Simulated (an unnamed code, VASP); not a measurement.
GdGaH: VASP beside the unnamed code

```xyz
6
Lattice="3.5977 0.0000 0.0000 0.0000 3.5977 0.0000 0.0000 0.0000 7.9856" Properties=species:S:1:pos:R:3 pbc="T T T"
Gd    0.0000    1.7988    1.4002
Gd    1.7988    0.0000    6.5854
Ga    1.7988    0.0000    3.3896
Ga    0.0000    1.7988    4.5960
H     0.0000    0.0000    0.0000
H     1.7988    1.7988    0.0000
```

Change from the starting cell: species swapped into the NaFeAs type (P4/nmm, No. 129).

Alike in both runs: task relaxation of cell and atoms; functional PBE; k mesh 6 × 6 × 2; occupations gaussian, width 0.1 eV; collinear spin.

```csv
,VASP,unnamed code
version,VASP 6.6.1,unnamed code
potentials or method,"VASP PAW PBE potentials, release 64 (Gd, Ga_d, H)","scalar-relativistic, plane waves, PAW"
plane-wave cutoff (eV),600,420
valence electrons in the cell,64,64
```

|  | VASP | unnamed code | unnamed code less VASP |
| --- | --- | --- | --- |
| gap on the k mesh at the Fermi level, each at its own relaxed structure (eV) | none | none | - |
| net moment per atom (μB) | 2.42 | 2.41 | -0.008 |
| size of the moment on the site where the two differ most (μB) | 6.85 | 6.80 | -0.053 |
| relaxed volume (Å³/atom) | 17.14 | 17.20 | +0.060 |
| relaxed length of the cell vector where the two differ most in proportion (Å) | 7.957 | 7.973 | +0.0158 |

Site moments also hang on the region over which each program counts them. A gap of «none» marks a metal or a gap that the smearing closes.

The k mesh is coarse, so the values compare programs but aren't converged. Neither program's run includes spin-orbit coupling.

Time and hardware:

|  | VASP | unnamed code |
| --- | --- | --- |
| wall time | not given | 69 s |
| run on | 1 core | 1 thread |
| processor | virtual AMD Turin | Arm Neoverse V2 |
| launch command | `mpirun -np 1 vasp_std > vasp.out` | `dft run input.yaml --threads 1 --pin off --max-ram 2048MiB --backend cpu --events-out ev --progress --plain --runs-dir out` |

Each time is that of a single run on a host shared with other jobs, which can slow it. The unnamed code's time covers its whole relaxation, of 4 steps. The unnamed code was a development build.
